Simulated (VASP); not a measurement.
Set up this calculation in VASP 6.6.1, as the native input.

```
Task                   : electric field gradients
Functional             : PBE
Potentials or basis    : VASP PAW PBE potentials, release 64 (Te)
Cutoff                 : 400 eV
k mesh                 : 11 × 11 × 11
Occupations            : fermi-dirac, width 0.03 eV
Spin                   : no spin polarisation
Dipole correction      : no
Further INCAR settings : ALGO = Normal; EDIFF = 1e-08; NBANDS = 9
```

The structure of Te lies in POSCAR:

```
Te
1.0
    3.1785677076      0.0000000000      0.0000000000
    0.0000000000      3.1785677076      0.0000000000
    0.0000000000      0.0000000000      3.1785677076
Te
1
Direct
    0.0000000000      0.0000000000      0.0000000000
```

This isn't the form of Te at room conditions, which is trigonal, of chains.

One way to write it, as run:

INCAR

```
SYSTEM = Te
PREC = Accurate ; ENCUT = 400
EDIFF = 1E-8 ; ISMEAR = -1
SIGMA = 0.03 ; LREAL = .False.
LASPH = .True. ; NELM = 120
ALGO = Normal ; ISIF = 2
LWAVE = .False. ; LCHARG = .False.
GGA = PE ; LEFG = .True.
NBANDS = 9 ; GGA_COMPAT = .False.
```

KPOINTS

```
regular mesh
0
Gamma
  11 11 11
  0 0 0
```

Potentials or basis: VASP PAW PBE potentials, release 64 (Te).

Launch:

```console
$ cat potpaw_PBE.64/Te/POTCAR > POTCAR
$ mpirun -np 1 vasp_std > vasp.out
```

Results of the run:

```json
{
  "Pressure": "1.0 GPa",
  "Band gap on the k mesh": "zero (bands 3 and 4 overlap by 5.51 eV)",
  "Largest electric field gradient by atom": "under 0.05 V/Å² on every atom"
}
```

Caveat: spin-orbit coupling is left out, which moves the levels of the heavy elements.

It took 15 s on 1 thread of Intel Xeon 8259CL, on a shared host, peak memory 0.11 GiB.
